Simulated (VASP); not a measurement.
# Mo (Im-3m) in VASP: single point with PBEsol+D3(BJ)

Aim: the single point of Mo with PBEsol+D3(BJ).

All numbers are computed with VASP 6.6.1; they aren't measurements. Logs are shortened: lines on timing, memory, paths and dates and some standing lists are left out, and cuts for length are marked.

**1. The cell of the first run**

It takes space group Im-3m (No. 229, cubic). Conventional cell: a = 3.102 Å, b = 3.102 Å, c = 3.102 Å, α = 90.00°, β = 90.00°, γ = 90.00°. Mo (site symmetry m-3m) has 14 Mo at 2.69 to 3.10 Å within 3.5 Å.

**2. Single point, PBEsol+D3(BJ)**

The input, INCAR:

```
SYSTEM = Mo
PREC = Accurate
ENCUT = 500
EDIFF = 1E-6
ISMEAR = 0
SIGMA = 0.1
LREAL = .False.
LASPH = .True.
NELM = 120
ALGO = Normal
ISIF = 2
LWAVE = .False.
LCHARG = .False.
GGA = PS
IVDW = 12
NBANDS = 13
GGA_COMPAT = .False.
```

The input, KPOINTS:

```
regular mesh
0
Gamma
  18 18 18
  0 0 0
```

The input, POSCAR:

```
Mo
1.0
   -1.5508020529      1.5508020529      1.5508020529
    1.5508020529     -1.5508020529      1.5508020529
    1.5508020529      1.5508020529     -1.5508020529
Mo
1
Direct
    0.0000000000      0.0000000000      0.0000000000
```

Potentials or basis: VASP PAW PBE potentials, release 64 (Mo_sv).

Run with:

```bash
cat potpaw_PBE.64/Mo_sv/POTCAR > POTCAR
mpirun -np 1 vasp_std > vasp.out
```

OUTCAR:

```text
SYSTEM = Mo
   PREC = Accurate
   ENCUT = 500
   EDIFF = 1E-6
   ISMEAR = 0
   LREAL = .False.
   LASPH = .True.
   NELM = 120
   ISIF = 2
   GGA = PS
   IVDW = 12
 IVDW          = 12

 ion  position               nearest neighbor table
   1  0.000  0.000  0.000-

  LATTYP: Found a body centered cubic cell.
 ALAT       =     3.1016041058

  Lattice vectors:

 A1 = (  -1.5508020529,   1.5508020529,   1.5508020529)
 A2 = (   1.5508020529,  -1.5508020529,   1.5508020529)
 A3 = (   1.5508020529,   1.5508020529,  -1.5508020529)

Analysis of symmetry for initial positions (statically):
=====================================================================
 Subroutine PRICEL returns:
 Original cell was already a primitive cell.

 Routine SETGRP: Setting up the symmetry group for a
 body centered cubic supercell.

 Subroutine GETGRP returns: Found 48 space group operations
 (whereof 48 operations were pure point group operations)
 out of a pool of 48 trial point group operations.

The static configuration has the point symmetry O_h .

Analysis of symmetry for dynamics (positions and initial velocities):
=====================================================================
 Subroutine PRICEL returns:
 Original cell was already a primitive cell.

 Routine SETGRP: Setting up the symmetry group for a
 body centered cubic supercell.

 Subroutine GETGRP returns: Found 48 space group operations
 (whereof 48 operations were pure point group operations)
 out of a pool of 48 trial point group operations.

The dynamic configuration has the point symmetry O_h .

 Subroutine INISYM returns: Found 48 space group operations
 (whereof 48 operations are pure point group operations),
 and found     1 'primitive' translations

----------------------------------------------------------------------------------------

                                     Primitive cell

  volume of cell :      14.9186

  direct lattice vectors                    reciprocal lattice vectors
    -1.550802053  1.550802053  1.550802053     0.000000000  0.322413811  0.322413811
     1.550802053 -1.550802053  1.550802053     0.322413811  0.000000000  0.322413811
     1.550802053  1.550802053 -1.550802053     0.322413811  0.322413811  0.000000000

  length of vectors
     2.686067948  2.686067948  2.686067948     0.455961984  0.455961984  0.455961984

  position of ions in fractional coordinates (direct lattice)
     0.000000000  0.000000000  0.000000000

  ion indices of the primitive-cell ions
   primitive index   ion index
[... 82 lines left out ...]
   TEBEG  =    0.0;   TEEND  =   0.0 temperature during run
   PSTRESS=    0.0 pullay stress
   NELECT =      14.0000    total number of electrons
   NUPDOWN=      -1.0000    fix difference up-down
   EMIN   =  10.00;   EMAX   =-10.00  energy-range for DOS
   EFERMI =   0.00;   METHOD = LEGACY
   ISMEAR =     0;   SIGMA  =   0.10  broadening in eV -4-tet -1-fermi 0-gaus
   EFERMI_NEDOS =   21; number of points for ismear=-14 and -15
   IALGO  =     38    algorithm
   IMIX   =      4    mixing-type and parameters
     AMIX     =   0.40;   BMIX     =  1.00
     AMIX_MAG =   1.60;   BMIX_MAG =  1.00
  volume/ion in A,a.u.               =      14.92       100.68
  Fermi-wavevector in a.u.,A,eV,Ry     =   1.602782  3.028819 34.952148  2.568910
  Thomas-Fermi vector in A             =   2.699548
   LORBIT       =      0    0 simple, 1 ext, 2 COOP (PROOUT), +10 PAW based schemes
   GGA     = PS    functional components
   LHFCALC =     F    Hartree Fock is set to
   AEXX    =    0.0000 exact exchange contribution
   IVDW    =    12    specifies the selected vdW correction
   LEPSILON=     F    determine dielectric tensor
   LRPA    =     F    only Hartree local field effects (RPA)
 non-spin polarized calculation
 Gauss-broadening in eV      SIGMA  =   0.10
  energy-cutoff  :      500.00
  volume of cell :       14.92
 maximum number of plane-waves:       394
   NGX =  9   NGY =  9   NGZ =  9

 number of electron      13.9999997 magnetization

 Free energy of the ion-electron system (eV)
  ---------------------------------------------------
  ext. energy  EPLUGINS =         0.00000000
  ---------------------------------------------------
  free energy    TOTEN  =       -11.76650543 eV

  energy without entropy =      -11.76442739  energy(sigma->0) =      -11.76546641

 E-fermi :  13.2570     XC(G=0): -13.7944

 val. band max:       13.2457460084   @ k =  -0.3889   0.4444   0.2778
 cond. band min:      13.2978805328   @ k =   0.3889   0.1111   0.0000
 fundamental gap:      0.0521345245
 Fermi energy:        13.2570168537

 k-point     1 :       0.0000    0.0000    0.0000
  band No.  band energies     occupation
      1     -47.9749      2.00000
      2     -21.1451      2.00000
      3     -21.1451      2.00000
      4     -21.1451      2.00000
      5       5.7969      2.00000
      6      11.7695      2.00000
      7      11.7695      2.00000
      8      11.7695      2.00000
      9      14.9623      0.00000
     10      14.9623      0.00000
     11      28.1031      0.00000
     12      28.1031      0.00000
     13      28.1031      0.00000
[... 354 lines left out ...]
  band No.  band energies     occupation
      1     -47.6531      2.00000
      2     -22.6767      2.00000
      3     -21.7081      2.00000
      4     -21.2318      2.00000
      5       8.0336      2.00000
      6       9.7622      2.00000
      7      13.2979      0.56333
      8      14.8872      0.00000
      9      16.1212      0.00000
     10      19.0053      0.00000
     11      25.5451      0.00000
     12      26.2484      0.00000
     13      30.8239      0.00000

 [... further k-points ...]

------------------------ aborting loop because EDIFF is reached ----------------------------------------

 Edisp (eV)   -0.73915

 E8    (eV) :    -0.5147

  FORCE on cell =-STRESS in cart. coord.  units (eV):
  Direction    XX          YY          ZZ          XY          YZ          ZX
  --------------------------------------------------------------------------------------
  -------------------------------------------------------------------------------------
  Total       0.05812     0.05812     0.05812     0.00000     0.00000    -0.00000
  in kB       6.24172     6.24172     6.24172     0.00000     0.00000    -0.00000
  external pressure =        6.24 kB  Pullay stress =        0.00 kB

 VOLUME and BASIS-vectors are now :
 -----------------------------------------------------------------------------
  energy-cutoff  :      500.00
  volume of cell :       14.92
      direct lattice vectors                 reciprocal lattice vectors
    -1.550802053  1.550802053  1.550802053     0.000000000  0.322413811  0.322413811
     1.550802053 -1.550802053  1.550802053     0.322413811  0.000000000  0.322413811
     1.550802053  1.550802053 -1.550802053     0.322413811  0.322413811  0.000000000

 POSITION                                       TOTAL-FORCE (eV/Angst)
 -----------------------------------------------------------------------------------
      0.00000      0.00000      0.00000         0.000000     -0.000000     -0.000000
 -----------------------------------------------------------------------------------
    total drift:                                0.000000     -0.000000      0.000000

  FREE ENERGIE OF THE ION-ELECTRON SYSTEM (eV)
  ---------------------------------------------------
  free  energy   TOTEN  =       -12.5056582618 eV

  energy  without entropy=      -12.5035802268  energy(sigma->0) =      -12.50461924
```

OSZICAR:

```text
N       E                     dE             d eps       ncg     rms          rms(c)
DAV:   1     0.891854628924E+02    0.89185E+02   -0.78630E+03  5144   0.108E+03
DAV:   2    -0.113322271561E+02   -0.10052E+03   -0.96713E+02  5755   0.308E+02
DAV:   3    -0.124845155822E+02   -0.11523E+01   -0.11494E+01  5705   0.325E+01
DAV:   4    -0.124869905143E+02   -0.24749E-02   -0.24749E-02  5640   0.184E+00
DAV:   5    -0.124870048043E+02   -0.14290E-04   -0.14289E-04  5795   0.126E-01    0.176E+01
DAV:   6    -0.118676087282E+02    0.61940E+00   -0.72281E-01  5240   0.105E+01    0.511E+00
DAV:   7    -0.117723517799E+02    0.95257E-01   -0.15350E-01  5620   0.460E+00    0.889E-01
DAV:   8    -0.117664847267E+02    0.58671E-02   -0.40007E-03  5260   0.802E-01    0.202E-01
DAV:   9    -0.117664987126E+02   -0.13986E-04   -0.77790E-05  5963   0.106E-01    0.932E-02
DAV:  10    -0.117665051816E+02   -0.64690E-05   -0.87781E-06  5285   0.350E-02    0.508E-03
DAV:  11    -0.117665054294E+02   -0.24779E-06   -0.66773E-08  2890   0.288E-03
   1 F= -.12505658E+02 E0= -.12504619E+02  d E =-.207803E-02
```

stdout:

```text
POSCAR found type information on POSCAR Mo
 POSCAR found :  1 types and       1 ions
 scaLAPACK will be used
 -----------------------------------------------------------------------------
|                                                                             |
|                                                                             |
|     You enforced a specific xc type in the INCAR file but a different       |
|     I HOPE YOU KNOW WHAT YOU ARE DOING!                                     |
|                                                                             |
 -----------------------------------------------------------------------------

 LDA part: xc-table for (Slater+PW92), standard interpolation
 POSCAR, INCAR and KPOINTS ok, starting setup
 FFT: planning ... GRIDC
 FFT: planning ... GRID_SOFT
 FFT: planning ... GRID
 WAVECAR not read
 entering main loop
```

Wall time 35 s (1 thread of Intel Xeon (Emerald Rapids), shared host); peak memory 0.16 GiB.

Results:

```yaml
Free_energy: -12.5057 eV
Pressure: 0.6 GPa
Band_gap_on_the_k_mesh: zero (bands 7 and 8 overlap by 5.75 eV)
Dispersion_energy_per_atom: -0.739 eV
```

Levels at points of the mesh, in eV from the Fermi level:
```
           k point  band 5  band 6  band 7  band 8  band 9  band 10
(0.00, 0.00, 0.00)   -7.46   -1.49   -1.49   -1.49    1.71     1.71
(0.50, 0.00, 0.00)   -5.67   -3.67    1.77    1.77    2.44     5.09
(0.50, 0.50, 0.50)   -5.87   -5.87    4.26    4.26    4.26     9.37
```

Caveat: the PAW data sets were made with another functional, which shifts forces and pressure a little.

The gap in the log of VASP goes by the Fermi energy; the results here count the filled bands.